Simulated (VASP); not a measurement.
# ScAlSbP3 (P4/mmm) in VASP: notebook, part 2 of 2

VASP 6.6.1.

### 3 Single point, PBE

This run uses another cell than the first one, of 24.19 Å³/atom.

The input, INCAR:

```
PREC = Accurate
ENCUT = 520
EDIFF = 1E-6
ISMEAR = 0
SIGMA = 0.1
LREAL = False
LASPH = True
NELM = 80
ALGO = Normal
ISIF = 2
LWAVE = False
LCHARG = False
GGA = PE
NBANDS = 26
```

The input, KPOINTS:

```
Automatic mesh
0
Gamma
  4 4 2
```

The input, POSCAR:

```
ScAlSbP3
1.0
    4.2239197000      0.0000000000      0.0000000000
    0.0000000000      4.2239197000      0.0000000000
    0.0000000000      0.0000000000      8.1348639200
Sc Al Sb P
1 1 1 3
Direct
    0.0000000000      0.0000000000      0.0000000000
    0.5000000000      0.5000000000      0.5000000000
    0.5000000000      0.5000000000      0.0000000000
    0.0000000000      0.5000000000      0.5000000000
    0.5000000000      0.0000000000      0.5000000000
    0.0000000000      0.0000000000      0.5000000000
```

Potentials or basis: VASP PAW PBE potentials, release 64 (Sc_sv, Al, Sb, P).

The run is started by

```console
> cat potpaw_PBE.64/Sc_sv/POTCAR potpaw_PBE.64/Al/POTCAR potpaw_PBE.64/Sb/POTCAR potpaw_PBE.64/P/POTCAR > POTCAR
> mpirun -np 1 vasp_std > vasp.out
```

OUTCAR:

```text
PREC = Accurate
   ENCUT = 520
   EDIFF = 1E-6
   ISMEAR = 0
   LREAL = False
   LASPH = True
   NELM = 80
   ISIF = 2
   GGA = PE

 ion  position               nearest neighbor table
   1  0.000  0.000  0.000-   3 2.99   3 2.99   3 2.99   3 2.99
   2  0.500  0.500  0.500-   4 2.11   5 2.11   5 2.11   4 2.11   6 2.99   6 2.99   6 2.99   6 2.99

   3  0.500  0.500  0.000-   1 2.99   1 2.99   1 2.99   1 2.99
   4  0.000  0.500  0.500-   2 2.11   6 2.11   6 2.11   2 2.11
   5  0.500  0.000  0.500-   2 2.11   6 2.11   2 2.11   6 2.11
   6  0.000  0.000  0.500-   4 2.11   5 2.11   4 2.11   5 2.11   2 2.99   2 2.99   2 2.99   2 2.99

  LATTYP: Found a simple tetragonal cell.
 ALAT       =     4.2239197000
 C/A-ratio  =     1.9259040175

  Lattice vectors:

 A1 = (   4.2239197000,   0.0000000000,   0.0000000000)
 A2 = (   0.0000000000,   4.2239197000,   0.0000000000)
 A3 = (   0.0000000000,   0.0000000000,   8.1348639200)

Analysis of symmetry for initial positions (statically):
=====================================================================
 Subroutine PRICEL returns:
 Original cell was already a primitive cell.

 Routine SETGRP: Setting up the symmetry group for a
 simple tetragonal supercell.

 Subroutine GETGRP returns: Found 16 space group operations
 (whereof 16 operations were pure point group operations)
 out of a pool of 16 trial point group operations.

The static configuration has the point symmetry D_4h.

Analysis of symmetry for dynamics (positions and initial velocities):
=====================================================================
 Subroutine PRICEL returns:
 Original cell was already a primitive cell.

 Routine SETGRP: Setting up the symmetry group for a
 simple tetragonal supercell.

 Subroutine GETGRP returns: Found 16 space group operations
[... 116 lines left out ...]
   IMIX   =      4    mixing-type and parameters
     AMIX     =   0.40;   BMIX     =  1.00
     AMIX_MAG =   1.60;   BMIX_MAG =  1.00
  volume/ion in A,a.u.               =      24.19       163.24
  Fermi-wavevector in a.u.,A,eV,Ry     =   1.009192  1.907097 13.857114  1.018469
  Thomas-Fermi vector in A             =   2.142106
   LORBIT       =      0    0 simple, 1 ext, 2 COOP (PROOUT), +10 PAW based schemes
   GGA     = PE    functional components
   LHFCALC =     F    Hartree Fock is set to
   AEXX    =    0.0000 exact exchange contribution
   IVDW    =     0    specifies the selected vdW correction
   LEPSILON=     F    determine dielectric tensor
   LRPA    =     F    only Hartree local field effects (RPA)
 non-spin polarized calculation
 Gauss-broadening in eV      SIGMA  =   0.10
  energy-cutoff  :      520.00
  volume of cell :      145.14
 maximum number of plane-waves:      3942
 NGX is ok and might be reduce to    32

 number of electron      34.0000002 magnetization

 Free energy of the ion-electron system (eV)
  ---------------------------------------------------
  ext. energy  EPLUGINS =         0.00000000
  ---------------------------------------------------
  free energy    TOTEN  =       -26.75946608 eV

  energy without entropy =      -26.74877711  energy(sigma->0) =      -26.75412159

 E-fermi :   4.9694     XC(G=0):  -8.9195

 val. band max:        4.8750128083   @ k =   0.5000   0.5000   0.5000
 cond. band min:       4.9805774769   @ k =   0.0000   0.0000   0.5000
 fundamental gap:      0.1055646687
 Fermi energy:         4.9693665032

 k-point     1 :       0.0000    0.0000    0.0000
  band No.  band energies     occupation
      1     -45.9429      2.00000
      2     -24.8098      2.00000
      3     -24.3954      2.00000
      4     -24.3954      2.00000
      5     -11.4020      2.00000
      6      -4.5391      2.00000
[... 337 lines left out ...]
     25       6.8519      0.00000
     26       7.0578      0.00000

------------------------ aborting loop because EDIFF is reached ----------------------------------------

  FORCE on cell =-STRESS in cart. coord.  units (eV):
  Direction    XX          YY          ZZ          XY          YZ          ZX
  --------------------------------------------------------------------------------------
  -------------------------------------------------------------------------------------
  Total       22.1911633     22.1911633     -1.8131044      0.0000000      0.0000000     -0.0000000
  in kB      244.9678288    244.9678288    -20.0148246      0.0000000      0.0000000     -0.0000000
  external PRESSURE =     156.6402777 kB  Pullay stress =       0.0000000 kB

 VOLUME and BASIS-vectors are now :
 -----------------------------------------------------------------------------
  energy-cutoff  :      520.00
  volume of cell :      145.14
      direct lattice vectors                 reciprocal lattice vectors
     4.223919700  0.000000000  0.000000000     0.236746925  0.000000000  0.000000000
     0.000000000  4.223919700  0.000000000     0.000000000  0.236746925  0.000000000
     0.000000000  0.000000000  8.134863920     0.000000000  0.000000000  0.122927686

 POSITION                                       TOTAL-FORCE (eV/Angst)
 -----------------------------------------------------------------------------------
      0.00000      0.00000      0.00000         0.000000      0.000000      0.000000
      2.11196      2.11196      4.06743         0.000000      0.000000      0.000000
      2.11196      2.11196      0.00000         0.000000      0.000000      0.000000
      0.00000      2.11196      4.06743         0.000000      0.000000      0.000000
      2.11196      0.00000      4.06743         0.000000      0.000000      0.000000
      0.00000      0.00000      4.06743         0.000000      0.000000      0.000000
 -----------------------------------------------------------------------------------
    total drift:                               -0.000000     -0.000000     -0.000000

  FREE ENERGIE OF THE ION-ELECTRON SYSTEM (eV)
  ---------------------------------------------------
  free  energy   TOTEN  =       -26.7594660788 eV

  energy  without entropy=      -26.7487771055  energy(sigma->0) =      -26.75412159
```

OSZICAR:

```text
N       E                     dE             d eps       ncg     rms          rms(c)
DAV:   1     0.263213560038E+03    0.26321E+03   -0.13222E+04   624   0.114E+03
DAV:   2     0.103011149498E+01   -0.26218E+03   -0.24965E+03   648   0.316E+02
DAV:   3    -0.289018535624E+02   -0.29932E+02   -0.27480E+02   936   0.888E+01
DAV:   4    -0.306565301666E+02   -0.17547E+01   -0.17023E+01   888   0.238E+01
DAV:   5    -0.307204565674E+02   -0.63926E-01   -0.63682E-01   936   0.442E+00    0.138E+01
DAV:   6    -0.270031988657E+02    0.37173E+01   -0.86898E+00   934   0.163E+01    0.768E+00
DAV:   7    -0.267926765004E+02    0.21052E+00   -0.91911E-01   832   0.456E+00    0.436E+00
DAV:   8    -0.267640700124E+02    0.28606E-01   -0.18391E-01   984   0.334E+00    0.114E+00
DAV:   9    -0.267609402598E+02    0.31298E-02   -0.56856E-02   884   0.161E+00    0.516E-01
DAV:  10    -0.267599703601E+02    0.96990E-03   -0.21647E-02   874   0.101E+00    0.240E-01
DAV:  11    -0.267593492206E+02    0.62114E-03   -0.28079E-03   918   0.375E-01    0.853E-02
DAV:  12    -0.267593739587E+02   -0.24738E-04   -0.29182E-04   928   0.852E-02    0.445E-02
DAV:  13    -0.267594536610E+02   -0.79702E-04   -0.78805E-05   706   0.523E-02    0.141E-02
DAV:  14    -0.267594651196E+02   -0.11459E-04   -0.24008E-05   812   0.293E-02    0.416E-03
DAV:  15    -0.267594661413E+02   -0.10217E-05   -0.21383E-06   610   0.739E-03    0.265E-03
DAV:  16    -0.267594660788E+02    0.62584E-07   -0.47242E-07   408   0.602E-03
   1 F= -.26759466E+02 E0= -.26754122E+02  d E =-.106890E-01
```

Wall time 70 s (1 thread of Intel Xeon 6975P-C, shared host); peak memory 0.27 GiB.

What came out:

```
Free energy            : -26.7595 eV
Pressure               : 15.7 GPa
Band gap on the k mesh : zero (bands 17 and 18 overlap by 1.15 eV)
```

Stress tensor (GPa, compression positive):
```
24.50  0.00  0.00
 0.00 24.50  0.00
 0.00  0.00 -2.00
```

Caveat: the k points lie up to 0.39 Å⁻¹ apart, too coarse for converged energies and pressures of a metal; spin-orbit coupling is left out, which moves the levels of the heavy elements.

The gap in the log of VASP goes by the Fermi energy; the results here count the filled bands.